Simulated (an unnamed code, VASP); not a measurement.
This is a calculation of GaF for VASP 6.6.1.

File INCAR:

```
PREC = Accurate
ENCUT = 520
EDIFF = 1E-7
ISMEAR = -1
SIGMA = 0.05
LREAL = False
LASPH = True
NELM = 80
ALGO = Normal
ISIF = 2
LWAVE = False
LCHARG = False
GGA = PE
NBANDS = 17
```

File KPOINTS:

```
Automatic mesh
0
Gamma
  8 8 8
```

File POSCAR:

```
GaF
1.0
    0.0000000000      2.8462400000      2.8462400000
    2.8462400000      0.0000000000      2.8462400000
    2.8462400000      2.8462400000      0.0000000000
Ga F
1 1
Direct
    0.2455080000      0.2565900000      0.2613410000
   -0.0041280000      0.0133460000     -0.0016350000
```

Potentials or basis: VASP PAW PBE potentials, release 64 (Ga_d, F).

Launch:

```sh
$ cat potpaw_PBE.64/Ga_d/POTCAR potpaw_PBE.64/F/POTCAR > POTCAR
$ mpirun -np 1 vasp_std > vasp.out
```

Task: Set up the same calculation for the unnamed code. Potentials there: all-electron LAPW, scalar-relativistic.

Result: As run (the cutoff follows the program's own potentials):

Contents of input.yaml:

```yaml
crystal:
  lattice:
    - [0.0, 2.84624, 2.84624]
    - [2.84624, 0.0, 2.84624]
    - [2.84624, 2.84624, 0.0]
  atoms:
    - { symbol: Ga, position: [0.245508, 0.25659, 0.261341] }
    - { symbol: F, position: [-0.004128, 0.013346, -0.001635] }
kpoints:
  mp_grid: { grid: [8, 8, 8] }
scf:
  occupations: { method: fermi_dirac, width: 0.05 }
hamiltonian:
  xc: pbe
  pseudopotentials: { kind: all_electron, lapw: { basis_error: 0.001 } }
output:
  forces: true
  stress: true
  eigenvalues: true
  populations: true
```

Potentials or basis: all-electron LAPW, scalar-relativistic.

Run with:

```sh
$ dft run input.yaml --threads 1 --pin off --max-ram 3072MiB --backend cpu --events-out ev --progress --plain --runs-dir out
```

Both were run:

|  | VASP | unnamed code | unnamed code less VASP |
| --- | --- | --- | --- |
| gap on the k mesh at the Fermi level (eV) | 2.27 | 2.27 | +0.003 |
| least direct gap on the mesh (eV) | 2.28 | 2.28 | +0.003 |
| pressure (GPa) | -0.1 | 0.0 | +0.10 |
| rms of the force components (eV/Å) | 0.006 | 0.005 | -0.0011 |

Atom by atom the forces differ by 0.001 eV/Å (rms over components). The unnamed code ran all-electron here, and VASP with PAW potentials.

How long it took:

|  | VASP | unnamed code |
| --- | --- | --- |
| wall time | not given | 163 s |
| run on | 1 core | 1 thread |
| processor | Intel Xeon 8259CL | Intel Xeon at 2.5 GHz (Skylake/Cascade Lake) |
| launch command | `mpirun -np 1 vasp_std > vasp.out` | `dft run input.yaml --threads 1 --pin off --max-ram 3072MiB --backend cpu --events-out ev --progress --plain --runs-dir out` |

Each run was timed once on a shared host, so it is rough. A run may also have computed things that aren't shown. The unnamed code was a development build.
